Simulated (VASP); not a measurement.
Write the native input for VASP 6.6.1 that does the following.

- Task: single point
- Functional: PBE
- Potentials or basis: VASP PAW PBE potentials, release 64 (Cd, C)
- Cutoff: 520 eV
- k mesh: 10 × 10 × 10
- Occupations: gaussian, width 0.1 eV
- Spin: no spin polarisation
- Dipole correction: no
- Further INCAR settings: ALGO = Normal; EDIFF = 1e-06; NBANDS = 22

The structure of CdC4 lies in POSCAR:

```
CdC4
1.0
    3.5936348871      0.0000000000      0.0000000000
    0.0000000000      3.5936348871      0.0000000000
    0.0000000000      0.0000000000      3.5936348871
Cd C
1 4
Direct
    0.5000000000      0.5000000000      0.5000000000
    0.5000000000      0.0000000000      0.0000000000
    0.0000000000      0.5000000000      0.0000000000
    0.0000000000      0.0000000000      0.5000000000
    0.0000000000      0.0000000000      0.0000000000
```

The cell was generated, and may not be a known phase.

The input as run:

INCAR

```
PREC = Accurate
ENCUT = 520
EDIFF = 1E-6
ISMEAR = 0
SIGMA = 0.1
LREAL = False
LASPH = True
NELM = 60
ALGO = Normal
ISIF = 2
LWAVE = False
LCHARG = False
GGA = PE
NBANDS = 22
```

KPOINTS

```
Automatic mesh
0
Gamma
  10 10 10
```

Potentials or basis: VASP PAW PBE potentials, release 64 (Cd, C).

Launch:

```console
$ cat potpaw_PBE.64/Cd/POTCAR potpaw_PBE.64/C/POTCAR > POTCAR
$ mpirun -np 1 vasp_std > vasp.out
```

Results of the run:

| Item | Value |
| --- | --- |
| Pressure | 0.9 GPa |
| Band gap on the k mesh | zero (bands 14 and 15 overlap by 2.89 eV) |

Wall time 20 s on 1 thread of Intel(R) Xeon(R) 6975P-C (Granite Rapids), on a shared host, peak memory 0.18 GiB.
